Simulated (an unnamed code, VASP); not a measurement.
# TiAl2: VASP beside the unnamed code

POSCAR

```
TiAl2
1.0
    1.9867915778     -5.9691929361      0.0021354797
    2.0411216255      5.9869778689      0.0550771964
    0.0582589234      0.0176473848      4.1238670175
Ti Al
2 4
Direct
    0.6530810729      0.3572978994      0.0026407882
    0.3501598926      0.6465156491      0.0070038384
    0.0092213345      0.0099272757      0.0186379063
    0.8202782781      0.1715917735      0.5079580568
    0.1578646697      0.8280382120      0.5059967050
    0.4933251039      0.4923950543      0.4865820119
```

File INCAR.step1:

```
SYSTEM = TiAl2
  PREC = Accurate
  ENCUT = 520
  ISMEAR = 0
  SIGMA = 0.1
  LREAL = .FALSE.
  LASPH = .TRUE.
  NELM = 60
  NBANDS = 27
  GGA = PE
  ALGO = Normal
  EDIFF = 1E-4
  LWAVE = .TRUE.
  LCHARG = .FALSE.
```

INCAR.step2

```
SYSTEM = TiAl2
  PREC = Accurate
  ENCUT = 520
  EDIFF = 1E-6
  ISMEAR = 0
  SIGMA = 0.1
  LREAL = .FALSE.
  LASPH = .TRUE.
  NELM = 60
  ALGO = Normal
  ISIF = 2
  LWAVE = .FALSE.
  LCHARG = .FALSE.
  METAGGA = R2SCAN
  LMIXTAU = .TRUE.
  NBANDS = 27
  ISTART = 1
```

KPOINTS

```
Automatic mesh
0
G
  4 4 2
  0 0 0
```

Input for the unnamed code:

```yaml
crystal:
  lattice:
    - [1.9867915778, -5.9691929361, 0.0021354797]
    - [2.0411216255, 5.9869778689, 0.0550771964]
    - [0.0582589234, 0.0176473848, 4.1238670175]
  atoms:
    - { symbol: Ti, position: [0.6530810729, 0.3572978994, 0.0026407882] }
    - { symbol: Ti, position: [0.3501598926, 0.6465156491, 0.0070038384] }
    - { symbol: Al, position: [0.0092213345, 0.0099272757, 0.0186379063] }
    - { symbol: Al, position: [0.8202782781, 0.1715917735, 0.5079580568] }
    - { symbol: Al, position: [0.1578646697, 0.828038212, 0.505996705] }
    - { symbol: Al, position: [0.4933251039, 0.4923950543, 0.4865820119] }
basis:
  ecutwfc: 500
kpoints:
  mp_grid: { grid: [4, 4, 2] }
hamiltonian:
  xc: r2scan
scf:
  occupations: { method: gaussian, width: 0.1 }
output:
  forces: true
  stress: true
  eigenvalues: true
```

Change from the starting cell: kmesh displaced: [4, 4, 2] Gamma-centred.

Alike in both runs: task single point; functional r2SCAN; k mesh 4 × 4 × 2; occupations gaussian, width 0.1 eV; no spin polarisation.

```csv
,VASP,unnamed code
version,VASP 6.6.1,unnamed code
potentials or method,"VASP PAW PBE potentials, release 64 (Ti_sv, Al), cutoff 520 eV","scalar-relativistic, plane waves, PAW"
valence electrons in the cell,36,36
```

VASP gave:

- gap on the k mesh at the Fermi level (eV): none
- pressure (GPa): -4.3
- traceless stress, the component that is largest in VASP (GPa): 3.02
- rms of the force components (eV/Å): 0.521

Question: Estimate the unnamed code's values.

Answer: gap on the k mesh at the Fermi level (eV): none; pressure (GPa): -4.2; traceless stress, the component that is largest in VASP (GPa): 3.01; rms of the force components (eV/Å): 0.519.

VASP's potentials were made for PBE, not for r2SCAN. Atom by atom the forces differ by 0.004 eV/Å (rms over components). A gap of «none» marks a metal or a gap that the smearing closes.

The k mesh is coarse, so the values compare programs but aren't converged.

Time and hardware:

- unnamed code: 17 s of wall time on 1 thread of an Arm Neoverse V1, started by `dft run input.yaml --threads 1 --pin off --max-ram 2560MiB --backend cpu --events-out ev --progress --plain --runs-dir out`.

Each time is that of a single run on a host shared with other jobs, which can slow it. A run may also have computed things that aren't shown. The unnamed code was a development build. These times show the scale of the cost.
